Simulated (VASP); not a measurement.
# Mo in VASP: single point with LDA

Aim: the single point of Mo with LDA.

Program: VASP 6.6.1. These are calculated values, not measurements. Logs are shortened: lines on timing, memory, paths and dates and some standing lists are left out, and cuts for length are marked.

### 1 The cell of the first run

The cell holds a slab with vacuum, 15 atoms: a = 4.400 Å, b = 4.400 Å, c = 27.574 Å, α = 90.00°, β = 90.00°, γ = 120.00°.

### 2 Single point, LDA

The input, INCAR:

```
PREC = Accurate
ENCUT = 520
EDIFF = 1E-7
ISMEAR = 0
SIGMA = 0.1
LREAL = Auto
LASPH = T
NELM = 60
ALGO = Normal
ISIF = 2
LWAVE = F
LCHARG = F
LDIPOL = T
IDIPOL = 3
DIPOL = 0.5 0.5 0.500
NBANDS = 118
```

The input, KPOINTS:

```
regular mesh
0
Gamma
  9 9 1
```

The input, POSCAR:

```
Mo
1.0
    4.4000774537      0.0000000000      0.0000000000
   -2.2000387269      3.8105788535      0.0000000000
    0.0000000000      0.0000000000     27.5742686887
Mo
15
Direct
    0.6666666667      0.3333333333      0.2819351184
    0.3333333333      0.6666666667      0.3073613666
    0.0000000000      0.0000000000      0.3330378599
    0.6666666667      0.3333333333      0.3700283031
    0.3333333333      0.6666666667      0.4019896413
    0.0000000000      0.0000000000      0.4353140855
    0.6666666667      0.3333333333      0.4673590377
    0.3333333333      0.6666666667      0.4999999998
    0.0000000000      0.0000000000      0.5326409627
    0.6666666667      0.3333333333      0.5646859143
    0.3333333333      0.6666666667      0.5980103587
    0.0000000000      0.0000000000      0.6299716963
    0.6666666667      0.3333333333      0.6669621421
    0.3333333333      0.6666666667      0.6926386326
    0.0000000000      0.0000000000      0.7180648809
```

Potentials or basis: VASP PAW LDA potentials, release 64 (Mo_sv).

On the command line:

```sh
> cat potpaw_LDA.64/Mo_sv/POTCAR > POTCAR
> mpirun -np 1 vasp_std > vasp.out
```

OUTCAR:

```text
PREC = Accurate
   ENCUT = 520
   EDIFF = 1E-7
   ISMEAR = 0
   LREAL = Auto
   LASPH = T
   NELM = 60
   ISIF = 2

 ion  position               nearest neighbor table
   1  0.667  0.333  0.282-   4 2.43   2 2.64   2 2.64   2 2.64   3 2.91   3 2.91   3 2.91
   2  0.333  0.667  0.307-   5 2.61   1 2.64   1 2.64   1 2.64   3 2.64   3 2.64   3 2.64   4 3.07
                             4 3.07   4 3.07
   3  0.000  0.000  0.333-   2 2.64   2 2.64   2 2.64   4 2.74   4 2.74   4 2.74   6 2.82   1 2.91
                             1 2.91   1 2.91   5 3.17   5 3.17   5 3.17
   4  0.667  0.333  0.370-   1 2.43   7 2.68   5 2.69   5 2.69   5 2.69   3 2.74   3 2.74   3 2.74
                             2 3.07   2 3.07   2 3.07   6 3.11   6 3.11   6 3.11
   5  0.333  0.667  0.402-   2 2.61   4 2.69   4 2.69   4 2.69   6 2.70   6 2.70   6 2.70   8 2.70
                             7 3.11   7 3.11   7 3.11   3 3.17   3 3.17   3 3.17
   6  0.000  0.000  0.435-   9 2.68   7 2.69   7 2.69   7 2.69   5 2.70   5 2.70   5 2.70   3 2.82
                             8 3.10   8 3.10   8 3.10   4 3.11   4 3.11   4 3.11
   7  0.667  0.333  0.467-  10 2.68   4 2.68   6 2.69   6 2.69   6 2.69   8 2.70   8 2.70   8 2.70
                             9 3.11   9 3.11   9 3.11   5 3.11   5 3.11   5 3.11
   8  0.333  0.667  0.500-   7 2.70   7 2.70   7 2.70   9 2.70   9 2.70   9 2.70   5 2.70  11 2.70
                             6 3.10   6 3.10   6 3.10  10 3.10  10 3.10  10 3.10
   9  0.000  0.000  0.533-   6 2.68  12 2.68  10 2.69  10 2.69  10 2.69   8 2.70   8 2.70   8 2.70
                             7 3.11   7 3.11   7 3.11  11 3.11  11 3.11  11 3.11
  10  0.667  0.333  0.565-   7 2.68   9 2.69   9 2.69   9 2.69  11 2.70  11 2.70  11 2.70  13 2.82
                             8 3.10   8 3.10   8 3.10  12 3.11  12 3.11  12 3.11
  11  0.333  0.667  0.598-  14 2.61  12 2.69  12 2.69  12 2.69  10 2.70  10 2.70  10 2.70   8 2.70
                             9 3.11   9 3.11   9 3.11  13 3.17  13 3.17  13 3.17
  12  0.000  0.000  0.630-  15 2.43   9 2.68  11 2.69  11 2.69  11 2.69  13 2.74  13 2.74  13 2.74
                            14 3.07  14 3.07  14 3.07  10 3.11  10 3.11  10 3.11
  13  0.667  0.333  0.667-  14 2.64  14 2.64  14 2.64  12 2.74  12 2.74  12 2.74  10 2.82  15 2.91
                            15 2.91  15 2.91  11 3.17  11 3.17  11 3.17
  14  0.333  0.667  0.693-  11 2.61  15 2.64  15 2.64  15 2.64  13 2.64  13 2.64  13 2.64  12 3.07
                            12 3.07  12 3.07
  15  0.000  0.000  0.718-  12 2.43  14 2.64  14 2.64  14 2.64  13 2.91  13 2.91  13 2.91

  LATTYP: Found a hexagonal cell.
 ALAT       =     4.4000774537
 C/A-ratio  =     6.2667689328

  Lattice vectors:

 A1 = (   4.4000774537,   0.0000000000,   0.0000000000)
 A2 = (  -2.2000387269,   3.8105788535,   0.0000000000)
 A3 = (   0.0000000000,   0.0000000000,  27.5742686887)

Analysis of symmetry for initial positions (statically):
=====================================================================
 Subroutine PRICEL returns:
 Original cell was already a primitive cell.

 Routine SETGRP: Setting up the symmetry group for a
 hexagonal supercell.

 Subroutine GETGRP returns: Found 12 space group operations
 (whereof  6 operations were pure point group operations)
 out of a pool of 24 trial point group operations.

The static configuration has the point symmetry C_3v.
 The point group associated with its full space group is D_3d.

Analysis of symmetry for dynamics (positions and initial velocities):
=====================================================================
 Subroutine PRICEL returns:
 Original cell was already a primitive cell.

 Routine SETGRP: Setting up the symmetry group for a
 hexagonal supercell.

 Subroutine GETGRP returns: Found 12 space group operations
 (whereof  6 operations were pure point group operations)
 out of a pool of 24 trial point group operations.

The dynamic configuration has the point symmetry C_3v.
 The point group associated with its full space group is D_3d.

 Subroutine INISYM returns: Found 12 space group operations
 (whereof  6 operations are pure point group operations),
 and found     1 'primitive' translations

----------------------------------------------------------------------------------------

                                     Primitive cell

  volume of cell :     462.3334

  direct lattice vectors                    reciprocal lattice vectors
     4.400077454  0.000000000  0.000000000     0.227268727  0.131213661  0.000000000
    -2.200038727  3.810578854  0.000000000     0.000000000  0.262427321  0.000000000
[... 77 lines left out ...]
  0.222222  0.222222  0.000000      6.000000
  0.333333  0.222222  0.000000     12.000000
  0.333333  0.333333  0.000000      2.000000
   k-points           NKPTS =     12   k-points in BZ     NKDIM =     12   number of bands    NBANDS=    118
   number of dos      NEDOS =    301   number of ions     NIONS =     15
   total plane-waves  NPLWV = 272160
   dimension x,y,z NGX =    36 NGY =   36 NGZ =  210
   dimension x,y,z NGXF=    72 NGYF=   72 NGZF=  420
   ions per type =              15
   NGX,Y,Z   is equivalent  to a cutoff of  13.60, 13.60, 12.66 a.u.
   NGXF,Y,Z  is equivalent  to a cutoff of  27.20, 27.20, 25.32 a.u.
 SYSTEM =  unknown system
   PREC   = accura    normal or accurate (medium, high low for compatibility)
   ISTART =      0    job   : 0-new  1-cont  2-samecut
   ICHARG =      2    charge: 1-file 2-atom 10-const
   ISPIN  =      1    spin polarized calculation?
   LNONCOLLINEAR =      F non collinear calculations
   LSORBIT =      F    spin-orbit coupling
   LASPH  =      T    aspherical Exc in radial PAW
   ENCUT  =  520.0 eV  38.22 Ry    6.18 a.u.   8.18  8.18 51.27*2*pi/ulx,y,z
   NELM   =     60;   NELMIN=  2; NELMDL= -5     # of ELM steps
   EDIFF  = 0.1E-06   stopping-criterion for ELM
   LREAL  =      T    real-space projection
   EDIFFG = 0.1E-05   stopping-criterion for IOM
   NSW    =      0    number of steps for IOM
   IBRION =     -1    ionic relax: 0-MD 1-quasi-New 2-CG
   NFREE  =      0    steps in history (QN), initial steepest desc. (CG)
   ISIF   =      2    stress and relaxation
   ISYM   =      2    0-nonsym 1-usesym 2-fastsym
   POTIM  = 0.5000    time-step for ionic-motion
   TEBEG  =    0.0;   TEEND  =   0.0 temperature during run
   PSTRESS=    0.0 pullay stress
   NELECT =     210.0000    total number of electrons
   NUPDOWN=      -1.0000    fix difference up-down
   EMIN   =  10.00;   EMAX   =-10.00  energy-range for DOS
   EFERMI =   0.00;   METHOD = LEGACY
   ISMEAR =     0;   SIGMA  =   0.10  broadening in eV -4-tet -1-fermi 0-gaus
   EFERMI_NEDOS =   21; number of points for ismear=-14 and -15
   IALGO  =     38    algorithm
   IMIX   =      4    mixing-type and parameters
     AMIX     =   0.40;   BMIX     =  1.00
     AMIX_MAG =   1.60;   BMIX_MAG =  1.00
  volume/ion in A,a.u.               =      30.82       208.00
  Fermi-wavevector in a.u.,A,eV,Ry     =   1.258431  2.378090 21.546856  1.583649
  Thomas-Fermi vector in A             =   2.392041
   LORBIT       =      0    0 simple, 1 ext, 2 COOP (PROOUT), +10 PAW based schemes
   GGA     = CA    functional components
   LHFCALC =     F    Hartree Fock is set to
   AEXX    =    0.0000 exact exchange contribution
   IVDW    =     0    specifies the selected vdW correction
   LEPSILON=     F    determine dielectric tensor
   LRPA    =     F    only Hartree local field effects (RPA)
 non-spin polarized calculation
 Gauss-broadening in eV      SIGMA  =   0.10
  energy-cutoff  :      520.00
  volume of cell :      462.33
 maximum number of plane-waves:     12481
 NGX is ok and might be reduce to    36

 dipolmoment           0.000000      0.000000     -0.000000 electrons x Angstroem

 number of electron     210.0000016 magnetization

 dipolmoment           0.000000      0.000000      0.000000 electrons x Angstroem

 Free energy of the ion-electron system (eV)
  ---------------------------------------------------
  ext. energy  EPLUGINS =         0.00000000
  ---------------------------------------------------
  free energy    TOTEN  =      -174.81195972 eV

  energy without entropy =     -174.75883909  energy(sigma->0) =     -174.78539940

 E-fermi :   4.2017     XC(G=0):  -7.5663

 val. band max:        4.1921291812   @ k =   0.3333   0.2222   0.0000
 cond. band min:       4.2132579547   @ k =   0.2222   0.1111   0.0000
 fundamental gap:      0.0211287734
 Fermi energy:         4.2017342280

 k-point     1 :       0.0000    0.0000    0.0000
  band No.  band energies     occupation
      1     -56.6781      2.00000
      2     -56.6254      2.00000
      3     -56.5545      2.00000
      4     -56.4682      2.00000
      5     -56.4142      2.00000
      6     -56.3984      2.00000
[... 1429 lines left out ...]
    116       5.2527      0.00000
    117       5.2530      0.00000
 [bands above 117 left out]

------------------------ aborting loop because EDIFF is reached ----------------------------------------

 vacuum level on the upper side and lower side of the slab       (xc-potential included)        -0.099        -0.099

  FORCE on cell =-STRESS in cart. coord.  units (eV):
  Direction    XX          YY          ZZ          XY          YZ          ZX
  --------------------------------------------------------------------------------------
  -------------------------------------------------------------------------------------
  Total       -3.7294677     -3.7294677      1.6161590      0.0000000      0.0000000      0.0000000
  in kB      -12.9241550    -12.9241550      5.6006623      0.0000000      0.0000000      0.0000000
  external PRESSURE =      -6.7492159 kB  Pullay stress =       0.0000000 kB

 VOLUME and BASIS-vectors are now :
 -----------------------------------------------------------------------------
  energy-cutoff  :      520.00
  volume of cell :      462.33
      direct lattice vectors                 reciprocal lattice vectors
     4.400077454  0.000000000  0.000000000     0.227268727  0.131213661  0.000000000
    -2.200038727  3.810578854  0.000000000     0.000000000  0.262427321  0.000000000
     0.000000000  0.000000000 27.574268689     0.000000000  0.000000000  0.036265694

 POSITION                                       TOTAL-FORCE (eV/Angst)
 -----------------------------------------------------------------------------------
      2.20004      1.27019      7.77415        -0.000000      0.000000     -0.129307
     -0.00000      2.54039      8.47526         0.000000     -0.000000     -0.044734
      0.00000      0.00000      9.18328         0.000000     -0.000000     -0.013742
      2.20004      1.27019     10.20326        -0.000000     -0.000000      0.068601
     -0.00000      2.54039     11.08457        -0.000000      0.000000      0.004623
      0.00000      0.00000     12.00347        -0.000000     -0.000000     -0.009393
      2.20004      1.27019     12.88708         0.000000     -0.000000     -0.008529
     -0.00000      2.54039     13.78713        -0.000000     -0.000000      0.000000
      0.00000      0.00000     14.68719        -0.000000      0.000000      0.008529
      2.20004      1.27019     15.57080         0.000000     -0.000000      0.009393
     -0.00000      2.54039     16.48970         0.000000     -0.000000     -0.004623
      0.00000      0.00000     17.37101         0.000000      0.000000     -0.068601
      2.20004      1.27019     18.39099        -0.000000      0.000000      0.013742
     -0.00000      2.54039     19.09900        -0.000000      0.000000      0.044734
      0.00000      0.00000     19.80011         0.000000     -0.000000      0.129307
 -----------------------------------------------------------------------------------
    total drift:                               -0.000000      0.000000     -0.000008

  FREE ENERGIE OF THE ION-ELECTRON SYSTEM (eV)
  ---------------------------------------------------
  free  energy   TOTEN  =      -174.8119597191 eV

  energy  without entropy=     -174.7588390850  energy(sigma->0) =     -174.78539940

 vacuum level on the upper side and lower side of the slab         8.427         8.427
```

It took 81 min on 1 thread of Intel Xeon 8259CL, shared host; peak memory 0.69 GiB.

What came out:

| Item | Value |
| --- | --- |
| Free energy | -174.8120 eV |
| Largest force | 0.129 eV/Å |
| Band gap on the k mesh | zero (bands 105 and 106 overlap by 0.15 eV) |

Forces in eV/Å, atoms in the order of the input:
```
Mo   0.000  0.000 -0.129
Mo   0.000  0.000 -0.045
Mo   0.000  0.000 -0.014
Mo   0.000  0.000  0.069
Mo   0.000  0.000  0.005
Mo   0.000  0.000 -0.009
Mo   0.000  0.000 -0.009
Mo   0.000  0.000  0.000
Mo   0.000  0.000  0.009
Mo   0.000  0.000  0.009
Mo   0.000  0.000 -0.005
Mo   0.000  0.000 -0.069
Mo   0.000  0.000  0.014
Mo   0.000  0.000  0.045
Mo   0.000  0.000  0.129
```

The gap in the log of VASP goes by the Fermi energy; the results here count the filled bands.